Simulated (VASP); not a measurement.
Here is a VASP 6.6.1 calculation.

The input INCAR:

```
PREC     = Accurate       # precision mode
ENCUT    = 520            # plane-wave cutoff, eV
EDIFF    = 1E-6           # SCF threshold, eV
ISMEAR   = 0              # smearing method
SIGMA    = 0.1            # smearing width, eV
LREAL    = False          # projectors in reciprocal space
LASPH    = True           # aspherical terms in the spheres
NELM     = 80             # most SCF steps
ALGO     = Fast           # electronic algorithm
ISIF     = 2              # what is computed and relaxed
LWAVE    = False          # write WAVECAR
LCHARG   = False          # write CHGCAR
GGA      = PE             # functional
NBANDS   = 8              # bands
```

KPOINTS

```
regular mesh
0
Gamma
  20 20 20
```

Contents of POSCAR:

```
Li
1.0
    2.7325652905      0.0000000000      0.0000000000
    0.0000000000      2.7325652905      0.0000000000
    0.0000000000      0.0000000000      2.7325652905
Li
1
Direct
    0.0000000000      0.0000000000      0.0000000000
```

Potentials or basis: VASP PAW PBE potentials, release 64 (Li_sv).

Run with:

```bash
$ cat potpaw_PBE.64/Li_sv/POTCAR > POTCAR
$ mpirun -np 1 vasp_std > vasp.out
```

(1) Estimate the band gap on the k mesh.

Results:

(1) zero (an odd number of electrons rules out a gap without spin polarisation).

Timing: the PBE single point behind this took 17 s (wall time) on one MPI rank of Intel Xeon Platinum 8559C (Emerald Rapids). The host was shared with other jobs.
